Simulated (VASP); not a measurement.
# Si (Fd-3m) in VASP: a series of runs, part 2 of 2

VASP 6.6.1. Earlier steps stand in the parts before.

## Step 3: Single point, LDA (19.71 Å³/atom)

This run uses another cell than the first one, of 19.71 Å³/atom.

The input, INCAR:

```
SYSTEM = Si
PREC = Accurate ; ENCUT = 500
EDIFF = 1E-6 ; ISMEAR = 0
SIGMA = 0.05 ; LREAL = .False.
LASPH = .True. ; NELM = 120
ALGO = Normal ; ISIF = 2
LWAVE = .False. ; LCHARG = .False.
GGA = CA ; NBANDS = 11
GGA_COMPAT = .False.
```

The input, KPOINTS:

```
Automatic mesh
0
Gamma
  14 14 14
  0 0 0
```

The input, POSCAR:

```
Si
1.0
    0.0000000000      2.7010130100      2.7010130100
    2.7010130100      0.0000000000      2.7010130100
    2.7010130100      2.7010130100      0.0000000000
Si
2
Direct
    0.5000000000      0.5000000000      0.5000000000
    0.7500000000      0.7500000000      0.7500000000
```

Potentials or basis: VASP PAW LDA potentials, release 64 (Si).

Started as:

```bash
> cat potpaw_LDA.64/Si/POTCAR > POTCAR
> mpirun -np 1 vasp_std > vasp.out
```

OUTCAR:

```text
SYSTEM = Si
   PREC = Accurate
   ENCUT = 500
   EDIFF = 1E-6
   ISMEAR = 0
   LREAL = .False.
   LASPH = .True.
   NELM = 120
   ISIF = 2
   GGA = CA

 ion  position               nearest neighbor table
   1  0.500  0.500  0.500-   2 2.34   2 2.34   2 2.34   2 2.34
   2  0.750  0.750  0.750-   1 2.34   1 2.34   1 2.34   1 2.34

  LATTYP: Found a face centered cubic cell.
 ALAT       =     5.4020260200

  Lattice vectors:

 A1 = (   0.0000000000,   2.7010130100,   2.7010130100)
 A2 = (   2.7010130100,   0.0000000000,   2.7010130100)
 A3 = (   2.7010130100,   2.7010130100,   0.0000000000)

Analysis of symmetry for initial positions (statically):
=====================================================================
 Subroutine PRICEL returns:
 Original cell was already a primitive cell.

 Routine SETGRP: Setting up the symmetry group for a
 face centered cubic supercell.

 Subroutine GETGRP returns: Found 48 space group operations
 (whereof 24 operations were pure point group operations)
 out of a pool of 48 trial point group operations.

The static configuration has the point symmetry T_d .
 The point group associated with its full space group is O_h .

Analysis of symmetry for dynamics (positions and initial velocities):
=====================================================================
 Subroutine PRICEL returns:
 Original cell was already a primitive cell.

 Routine SETGRP: Setting up the symmetry group for a
 face centered cubic supercell.

 Subroutine GETGRP returns: Found 48 space group operations
 (whereof 24 operations were pure point group operations)
 out of a pool of 48 trial point group operations.

The dynamic configuration has the point symmetry T_d .
 The point group associated with its full space group is O_h .

 Subroutine INISYM returns: Found 48 space group operations
 (whereof 24 operations are pure point group operations),
 and found     1 'primitive' translations

----------------------------------------------------------------------------------------

                                     Primitive cell

  volume of cell :      39.4103

  direct lattice vectors                    reciprocal lattice vectors
     0.000000000  2.701013010  2.701013010    -0.185115732  0.185115732  0.185115732
     2.701013010  0.000000000  2.701013010     0.185115732 -0.185115732  0.185115732
     2.701013010  2.701013010  0.000000000     0.185115732  0.185115732 -0.185115732

  length of vectors
     3.819809231  3.819809231  3.819809231     0.320629853  0.320629853  0.320629853

  position of ions in fractional coordinates (direct lattice)
     0.500000000  0.500000000  0.500000000
     0.750000000  0.750000000  0.750000000

  ion indices of the primitive-cell ions
   primitive index   ion index
                 1           1
                 2           2

----------------------------------------------------------------------------------------

 KPOINTS: Automatic mesh

Automatic generation of k-mesh.
 Grid dimensions read from file:
 generate k-points for:   14   14   14

 Generating k-lattice:

  Cartesian coordinates                     Fractional coordinates (reciprocal lattice)
[... 22 lines left out ...]
  0.357143  0.000000  0.000000      8.000000
[... 16 lines left out ...]
  0.214286  0.142857  0.000000     24.000000
  0.285714  0.142857  0.000000     24.000000
 [... further k-points ...]
   k-points           NKPTS =    104   k-points in BZ     NKDIM =    104   number of bands    NBANDS=     11
   number of dos      NEDOS =    301   number of ions     NIONS =      2
   total plane-waves  NPLWV =  21952
   dimension x,y,z NGX =    28 NGY =   28 NGZ =   28
   dimension x,y,z NGXF=    56 NGYF=   56 NGZF=   56
   ions per type =               2
   NGX,Y,Z   is equivalent  to a cutoff of  12.19, 12.19, 12.19 a.u.
   NGXF,Y,Z  is equivalent  to a cutoff of  24.37, 24.37, 24.37 a.u.
 SYSTEM =  Si
   PREC   = accura    normal or accurate (medium, high low for compatibility)
   ISTART =      0    job   : 0-new  1-cont  2-samecut
   ICHARG =      2    charge: 1-file 2-atom 10-const
   ISPIN  =      1    spin polarized calculation?
   LNONCOLLINEAR =      F non collinear calculations
   LSORBIT =      F    spin-orbit coupling
   LASPH  =      T    aspherical Exc in radial PAW
   ENCUT  =  500.0 eV  36.75 Ry    6.06 a.u.   6.96  6.96  6.96*2*pi/ulx,y,z
   NELM   =    120;   NELMIN=  2; NELMDL= -5     # of ELM steps
   EDIFF  = 0.1E-05   stopping-criterion for ELM
   LREAL  =      F    real-space projection
   EDIFFG = 0.1E-04   stopping-criterion for IOM
   NSW    =      0    number of steps for IOM
   IBRION =     -1    ionic relax: 0-MD 1-quasi-New 2-CG
   NFREE  =      0    steps in history (QN), initial steepest desc. (CG)
   ISIF   =      2    stress and relaxation
   ISYM   =      2    0-nonsym 1-usesym 2-fastsym
   POTIM  = 0.5000    time-step for ionic-motion
   TEBEG  =    0.0;   TEEND  =   0.0 temperature during run
   PSTRESS=    0.0 pullay stress
   NELECT =       8.0000    total number of electrons
   NUPDOWN=      -1.0000    fix difference up-down
   EMIN   =  10.00;   EMAX   =-10.00  energy-range for DOS
   EFERMI =   0.00;   METHOD = LEGACY
   ISMEAR =     0;   SIGMA  =   0.05  broadening in eV -4-tet -1-fermi 0-gaus
   EFERMI_NEDOS =   21; number of points for ismear=-14 and -15
   IALGO  =     38    algorithm
   IMIX   =      4    mixing-type and parameters
     AMIX     =   0.40;   BMIX     =  1.00
     AMIX_MAG =   1.60;   BMIX_MAG =  1.00
  volume/ion in A,a.u.               =      19.71       132.98
  Fermi-wavevector in a.u.,A,eV,Ry     =   0.962132  1.818167 12.594895  0.925699
  Thomas-Fermi vector in A             =   2.091565
   LORBIT       =      0    0 simple, 1 ext, 2 COOP (PROOUT), +10 PAW based schemes
   GGA     = CA    functional components
   LHFCALC =     F    Hartree Fock is set to
   AEXX    =    0.0000 exact exchange contribution
   IVDW    =     0    specifies the selected vdW correction
   LEPSILON=     F    determine dielectric tensor
   LRPA    =     F    only Hartree local field effects (RPA)
 non-spin polarized calculation
 Gauss-broadening in eV      SIGMA  =   0.05
  energy-cutoff  :      500.00
  volume of cell :       39.41
 maximum number of plane-waves:      1013
   NGX = 13   NGY = 13   NGZ = 13

 number of electron       8.0000001 magnetization

 Free energy of the ion-electron system (eV)
  ---------------------------------------------------
  ext. energy  EPLUGINS =         0.00000000
  ---------------------------------------------------
  free energy    TOTEN  =       -11.91983980 eV

  energy without entropy =      -11.91983980  energy(sigma->0) =      -11.91983980

 E-fermi :   6.1362     XC(G=0):  -9.6656

 val. band max:        5.9326345855   @ k =   0.0000   0.0000   0.0000
 cond. band min:       6.3744747462   @ k =   0.4286   0.4286   0.0000
 fundamental gap:      0.4418401608
 Fermi energy:         6.1362113416

 k-point     1 :       0.0000    0.0000    0.0000
  band No.  band energies     occupation
      1      -6.1336      2.00000
      2       5.9326      2.00000
      3       5.9326      2.00000
      4       5.9326      2.00000
      5       8.4636      0.00000
      6       8.4636      0.00000
      7       8.4636      0.00000
      8       9.3244      0.00000
      9      13.6687      0.00000
     10      13.6687      0.00000
     11      13.6781      0.00000
[... 309 lines left out ...]
 k-point    24 :       0.2857    0.1429    0.0000
  band No.  band energies     occupation
      1      -5.1563      2.00000
      2       2.1460      2.00000
      3       4.3503      2.00000
      4       4.3910      2.00000
      5       7.9367      0.00000
      6       9.8376      0.00000
      7      10.4078      0.00000
      8      10.6723      0.00000
      9      14.1179      0.00000
     10      14.4416      0.00000
     11      16.0208      0.00000

 [... further k-points ...]

------------------------ aborting loop because EDIFF is reached ----------------------------------------

  FORCE on cell =-STRESS in cart. coord.  units (eV):
  Direction    XX          YY          ZZ          XY          YZ          ZX
  --------------------------------------------------------------------------------------
  -------------------------------------------------------------------------------------
  Total        0.0104384      0.0104384      0.0104384     -0.0000000      0.0000000      0.0000000
  in kB        0.4243604      0.4243604      0.4243604     -0.0000000      0.0000000      0.0000000
  external PRESSURE =       0.4243604 kB  Pullay stress =       0.0000000 kB

 VOLUME and BASIS-vectors are now :
 -----------------------------------------------------------------------------
  energy-cutoff  :      500.00
  volume of cell :       39.41
      direct lattice vectors                 reciprocal lattice vectors
     0.000000000  2.701013010  2.701013010    -0.185115732  0.185115732  0.185115732
     2.701013010  0.000000000  2.701013010     0.185115732 -0.185115732  0.185115732
     2.701013010  2.701013010  0.000000000     0.185115732  0.185115732 -0.185115732

 POSITION                                       TOTAL-FORCE (eV/Angst)
 -----------------------------------------------------------------------------------
      2.70101      2.70101      2.70101         0.000000      0.000000      0.000000
      4.05152      4.05152      4.05152        -0.000000     -0.000000     -0.000000
 -----------------------------------------------------------------------------------
    total drift:                                0.000000      0.000000     -0.000000

  FREE ENERGIE OF THE ION-ELECTRON SYSTEM (eV)
  ---------------------------------------------------
  free  energy   TOTEN  =       -11.9198398035 eV

  energy  without entropy=      -11.9198398035  energy(sigma->0) =      -11.91983980
```

stdout:

```text
POSCAR found type information on POSCAR Si
 POSCAR found :  1 types and       2 ions
 scaLAPACK will be used
 LDA part: xc-table for (Slater(with rela. corr.)+CA(PZ))
 , standard interpolation
 POSCAR, INCAR and KPOINTS ok, starting setup
 FFT: planning ... GRIDC
 FFT: planning ... GRID_SOFT
 FFT: planning ... GRID
 WAVECAR not read
 entering main loop
```

It took 20 s on 1 thread of Intel Xeon 8481C, shared host; peak memory 0.15 GiB.

Results:

```
Free energy            : -11.9198 eV
Pressure               : 0.0 GPa
Band gap on the k mesh : 0.44 eV (least direct gap 2.53 eV)
```

A k mesh can miss the band edges.
